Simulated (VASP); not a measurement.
# Au in VASP: a series of runs

Runs on Au. Level: PBE. Tasks: single point.

All numbers are computed with VASP 6.6.1; they aren't measurements. Logs are shortened: lines on timing, memory, paths and dates and some standing lists are left out, and cuts for length are marked.

## Step 1: The cell of the first run

The cell holds a slab with vacuum, 2 atoms: a = 4.474 Å, b = 4.474 Å, c = 16.000 Å, α = 90.00°, β = 90.00°, γ = 120.00°.

## Step 2: Single point, PBE, non-collinear spin, zero start, spin-orbit coupling

Contents of INCAR:

```
PREC     = Accurate       # precision mode
ENCUT    = 400            # plane-wave cutoff, eV
EDIFF    = 1E-6           # SCF threshold, eV
ISMEAR   = -1             # smearing method
SIGMA    = 0.03           # smearing width, eV
LREAL    = F              # projectors in reciprocal space
LASPH    = T              # aspherical terms in the spheres
NELM     = 200            # most SCF steps
ALGO     = Normal         # electronic algorithm
ISIF     = 2              # what is computed and relaxed
LWAVE    = F              # write WAVECAR
LCHARG   = T              # write CHGCAR
LNONCOLLINEAR= T              # non-collinear magnetism
MAGMOM   = 0 0 0 0 0 0    # initial moments
LORBIT   = 11             # projections on sites
LSORBIT  = T              # spin-orbit coupling
GGA_COMPAT= F            
LORBMOM  = T            
LMAXMIX  = 4              # l up to which the mixer works
LDIPOL   = T            
IDIPOL   = 3            
DIPOL    = 0.5 0.5 0.500
GGA      = PE             # functional
LVHAR    = T            
LVACPOTAV= T            
NBANDS   = 34             # bands
NELMDL   = -8
```

Contents of KPOINTS:

```
regular mesh
0
Gamma
  9 9 1
```

Contents of POSCAR:

```
Au
1.0
    4.4741367660      0.0000000000      0.0000000000
   -2.2370683830      3.8747160994      0.0000000000
    0.0000000000      0.0000000000     16.0000000000
Au
2
Direct
    0.3333333333      0.6666666667      0.5000000000
    0.6666666667      0.3333333333      0.5000000000
```

Potentials or basis: VASP PAW PBE potentials, release 64 (Au).

Command:

```
cat potpaw_PBE.64/Au/POTCAR > POTCAR
mpirun -np 1 vasp_ncl > vasp.out
```

OUTCAR:

```text
PREC = Accurate
   ENCUT = 400
   EDIFF = 1E-6
   ISMEAR = -1
   LREAL = F
   LASPH = T
   NELM = 200
   ISIF = 2
   LNONCOLLINEAR = T
   LORBIT = 11
   LSORBIT = T
   GGA = PE
   NELMDL = -8

 ion  position               nearest neighbor table
   1  0.333  0.667  0.500-   2 2.58   2 2.58   2 2.58
   2  0.667  0.333  0.500-   1 2.58   1 2.58   1 2.58

  LATTYP: Found a hexagonal cell.
 ALAT       =     4.4741367660
 C/A-ratio  =     3.5761088310

  Lattice vectors:

 A1 = (   4.4741367660,   0.0000000000,   0.0000000000)
 A2 = (  -2.2370683830,   3.8747160994,   0.0000000000)
 A3 = (   0.0000000000,   0.0000000000,  16.0000000000)

Analysis of symmetry for initial positions (statically):
=====================================================================
 Subroutine PRICEL returns:
 Original cell was already a primitive cell.

 Routine SETGRP: Setting up the symmetry group for a
 hexagonal supercell.

 Subroutine GETGRP returns: Found 24 space group operations
 (whereof 24 operations were pure point group operations)
 out of a pool of 24 trial point group operations.

The static configuration has the point symmetry D_6h.

Analysis of symmetry for dynamics (positions and initial velocities):
=====================================================================
 Subroutine PRICEL returns:
 Original cell was already a primitive cell.

 Routine SETGRP: Setting up the symmetry group for a
 hexagonal supercell.

 Subroutine GETGRP returns: Found 24 space group operations
 (whereof 24 operations were pure point group operations)
 out of a pool of 24 trial point group operations.

The dynamic configuration has the point symmetry D_6h.

Analysis of structural, dynamic, and magnetic symmetry:
=====================================================================
 Subroutine PRICEL returns:
 Original cell was already a primitive cell.

 Routine SETGRP: Setting up the symmetry group for a
 hexagonal supercell.

 Subroutine GETGRP returns: Found 24 space group operations
 (whereof 24 operations were pure point group operations)
 out of a pool of 24 trial point group operations.

The overall configuration has the point symmetry D_6h.

 Subroutine INISYM returns: Found 24 space group operations
 (whereof 24 operations are pure point group operations),
 and found     1 'primitive' translations

----------------------------------------------------------------------------------------

                                     Primitive cell

  volume of cell :     277.3762

  direct lattice vectors                    reciprocal lattice vectors
     4.474136766  0.000000000  0.000000000     0.223506802  0.129041712  0.000000000
    -2.237068383  3.874716099  0.000000000     0.000000000  0.258083425  0.000000000
     0.000000000  0.000000000 16.000000000     0.000000000  0.000000000  0.062500000

  length of vectors
     4.474136766  4.474136766 16.000000000     0.258083425  0.258083425  0.062500000

  position of ions in fractional coordinates (direct lattice)
     0.333333333  0.666666667  0.500000000
     0.666666667  0.333333333  0.500000000

  ion indices of the primitive-cell ions
   primitive index   ion index
                 1           1
                 2           2

----------------------------------------------------------------------------------------

 KPOINTS: regular mesh

Automatic generation of k-mesh.
 Grid dimensions read from file:
 generate k-points for:    9    9    1

 Generating k-lattice:

  Cartesian coordinates                     Fractional coordinates (reciprocal lattice)
[... 87 lines left out ...]

 number of electron      21.9999994 magnetization      -0.0000000      0.0000000     -0.0000000

 number of electron      21.9999994 magnetization      -0.0000000      0.0000000      0.0000000

 dipolmoment           0.000000      0.000000     -0.000000 electrons x Angstroem

 Free energy of the ion-electron system (eV)
  ---------------------------------------------------
  ext. energy  EPLUGINS =         0.00000000
  ---------------------------------------------------
  free energy    TOTEN  =        -5.14674605 eV

  energy without entropy =       -5.14516520  energy(sigma->0) =       -5.14595562

 E-fermi :  -4.1691     XC(G=0):  -2.5695

 val. band max:       -4.2111404630   @ k =   0.3333   0.3333   0.0000
 cond. band min:      -4.1288867644   @ k =   0.3333   0.3333   0.0000
 fundamental gap:      0.0822536986
 Fermi energy:        -4.1690912598

 k-point     1 :       0.0000    0.0000    0.0000
  band No.  band energies     occupation
      1      -9.5762      1.00000
      2      -9.5762      1.00000
      3      -8.2641      1.00000
      4      -8.2641      1.00000
      5      -7.9419      1.00000
      6      -7.9419      1.00000
[... 433 lines left out ...]
     33       4.7340      0.00000
     34       4.7356      0.00000

------------------------ aborting loop because EDIFF is reached ----------------------------------------

  FORCE on cell =-STRESS in cart. coord.  units (eV):
  Direction    XX          YY          ZZ          XY          YZ          ZX
  --------------------------------------------------------------------------------------
  -------------------------------------------------------------------------------------
  Total       -0.3400413     -0.3400413     -0.0259987      0.0000000      0.0000000      0.0000000
  in kB       -1.9641430     -1.9641430     -0.1501734      0.0000000      0.0000000      0.0000000
  external PRESSURE =      -1.3594865 kB  Pullay stress =       0.0000000 kB

 VOLUME and BASIS-vectors are now :
 -----------------------------------------------------------------------------
  energy-cutoff  :      400.00
  volume of cell :      277.38
      direct lattice vectors                 reciprocal lattice vectors
     4.474136766  0.000000000  0.000000000     0.223506802  0.129041712  0.000000000
    -2.237068383  3.874716099  0.000000000     0.000000000  0.258083425  0.000000000
     0.000000000  0.000000000 16.000000000     0.000000000  0.000000000  0.062500000

 POSITION                                       TOTAL-FORCE (eV/Angst)
 -----------------------------------------------------------------------------------
     -0.00000      2.58314      8.00000        -0.000000     -0.000000      0.000000
      2.23707      1.29157      8.00000         0.000000      0.000000      0.000000
 -----------------------------------------------------------------------------------
    total drift:                                0.000000      0.000000      0.000000

  FREE ENERGIE OF THE ION-ELECTRON SYSTEM (eV)
  ---------------------------------------------------
  free  energy   TOTEN  =        -5.1467460455 eV

  energy  without entropy=       -5.1451652028  energy(sigma->0) =       -5.14595562

 vacuum level on the upper side and lower side of the slab         1.768         1.768

 orbital moment (x)

 # of ion     p       d       tot
 ----------------------------------------
  1         0.000   0.000   0.000
  2         0.000  -0.000  -0.000
 ----------------------------------------
            0.000  -0.000  -0.000

 orbital moment (y)

 # of ion     p       d       tot
 ----------------------------------------
  1        -0.000   0.000   0.000
  2         0.000  -0.000  -0.000
 ----------------------------------------
            0.000   0.000   0.000

 orbital moment (z)

 # of ion     p       d       tot
 ----------------------------------------
  1         0.000   0.000   0.000
  2         0.000   0.000   0.000
 ----------------------------------------
            0.000   0.000   0.000

 Spin-Orbit-Coupling matrix elements

 Ion:    1  E_soc:     -0.5247869
 l=   1
     0.0000000    -0.0159003    -0.0233850
    -0.0159003     0.0000000    -0.0159003
    -0.0233850    -0.0159003     0.0000000
 l=   2
     0.0000000    -0.0150142     0.0000000    -0.0150142    -0.0710777
    -0.0150142     0.0000000    -0.0322388    -0.0115954    -0.0150142
     0.0000000    -0.0322388     0.0000000    -0.0322388     0.0000000
    -0.0150142    -0.0115954    -0.0322388     0.0000000    -0.0150142
    -0.0710777    -0.0150142     0.0000000    -0.0150142     0.0000000
 l=   3
     0.0000000     0.0000000     0.0000000     0.0000000     0.0000000     0.0000000     0.0000000
     0.0000000     0.0000000     0.0000000     0.0000000     0.0000000     0.0000000     0.0000000
     0.0000000     0.0000000     0.0000000     0.0000000     0.0000000     0.0000000     0.0000000
     0.0000000     0.0000000     0.0000000     0.0000000     0.0000000     0.0000000     0.0000000
     0.0000000     0.0000000     0.0000000     0.0000000     0.0000000     0.0000000     0.0000000
     0.0000000     0.0000000     0.0000000     0.0000000     0.0000000     0.0000000     0.0000000
     0.0000000     0.0000000     0.0000000     0.0000000     0.0000000     0.0000000     0.0000000

 Ion:    2  E_soc:     -0.5247869
 l=   1
     0.0000000    -0.0159003    -0.0233850
    -0.0159003     0.0000000    -0.0159003
    -0.0233850    -0.0159003     0.0000000
 l=   2
     0.0000000    -0.0150142     0.0000000    -0.0150142    -0.0710777
    -0.0150142     0.0000000    -0.0322388    -0.0115954    -0.0150142
     0.0000000    -0.0322388     0.0000000    -0.0322388     0.0000000
    -0.0150142    -0.0115954    -0.0322388     0.0000000    -0.0150142
    -0.0710777    -0.0150142     0.0000000    -0.0150142     0.0000000
 l=   3
     0.0000000     0.0000000     0.0000000     0.0000000     0.0000000     0.0000000     0.0000000
     0.0000000     0.0000000     0.0000000     0.0000000     0.0000000     0.0000000     0.0000000
     0.0000000     0.0000000     0.0000000     0.0000000     0.0000000     0.0000000     0.0000000
     0.0000000     0.0000000     0.0000000     0.0000000     0.0000000     0.0000000     0.0000000
     0.0000000     0.0000000     0.0000000     0.0000000     0.0000000     0.0000000     0.0000000
     0.0000000     0.0000000     0.0000000     0.0000000     0.0000000     0.0000000     0.0000000
     0.0000000     0.0000000     0.0000000     0.0000000     0.0000000     0.0000000     0.0000000

 total charge

# of ion       s       p       d       tot
------------------------------------------
    1        0.661   0.207   8.744   9.612
    2        0.661   0.207   8.744   9.612
--------------------------------------------------
tot          1.322   0.414  17.488  19.224

 magnetization (x)

# of ion       s       p       d       tot
------------------------------------------
    1       -0.000   0.000  -0.000  -0.000
    2       -0.000  -0.000   0.000   0.000
--------------------------------------------------
tot         -0.000   0.000  -0.000  -0.000

 magnetization (y)

# of ion       s       p       d       tot
------------------------------------------
    1       -0.000   0.000  -0.000  -0.000
    2       -0.000  -0.000   0.000   0.000
--------------------------------------------------
tot         -0.000   0.000   0.000  -0.000

 magnetization (z)

# of ion       s       p       d       tot
------------------------------------------
    1        0.000   0.000   0.000   0.000
    2        0.000   0.000   0.000   0.000
--------------------------------------------------
tot          0.000   0.000   0.000   0.000
```

It took 5.8 min on 1 thread of Oxide Virtual Turin-like, shared host; peak memory 0.67 GiB.

Results:

| Item | Value |
| --- | --- |
| Free energy | -5.1467 eV |
| Net moment | 0.00 μB per cell |
| Valence electrons inside the program's atomic spheres | Au 9.61 |

Moments on the atoms (μB; x, y, z):
```
Au  0.00 0.00 0.00
Au  0.00 0.00 0.00
```

## Step 3: Single point, PBE, non-collinear spin, zero start, spin-orbit coupling

Contents of INCAR:

```
SYSTEM = Au
PREC = Accurate ; ENCUT = 400
EDIFF = 1E-6 ; ISMEAR = -1
SIGMA = 0.03 ; LREAL = .False.
LASPH = .True. ; NELM = 200
ALGO = Normal ; ISIF = 2
LWAVE = .False. ; LCHARG = .False.
MAGMOM = 0 0 0 0 0 0 ; LORBIT = 11
LSORBIT = .True. ; GGA_COMPAT = .False.
LORBMOM = .True. ; LMAXMIX = 4
LDIPOL = .True. ; IDIPOL = 3
DIPOL = 0.5 0.5 0.500 ; GGA = PE
NBANDS = 34 ; NELMDL = -8
```

Contents of KPOINTS:

```
regular mesh
0
Gamma
  9 9 1
  0 0 0
```

POSCAR is that of step 2.

Potentials or basis: VASP PAW PBE potentials, release 64 (Au).

Command:

```
cat potpaw_PBE.64/Au/POTCAR > POTCAR
mpirun -np 1 vasp_ncl > vasp.out
```

Wall time 4.2 min (1 thread of Oxide Virtual Turin-like, shared host); peak memory 0.69 GiB.

Results (log left out):

```
Free energy                                           : -5.1467 eV
Net moment                                            : 0.00 μB per cell
Valence electrons inside the program's atomic spheres : Au 9.61
```

Moments on the atoms (μB; x, y, z):
```
Au  0.00 0.00 0.00
Au  0.00 0.00 0.00
```
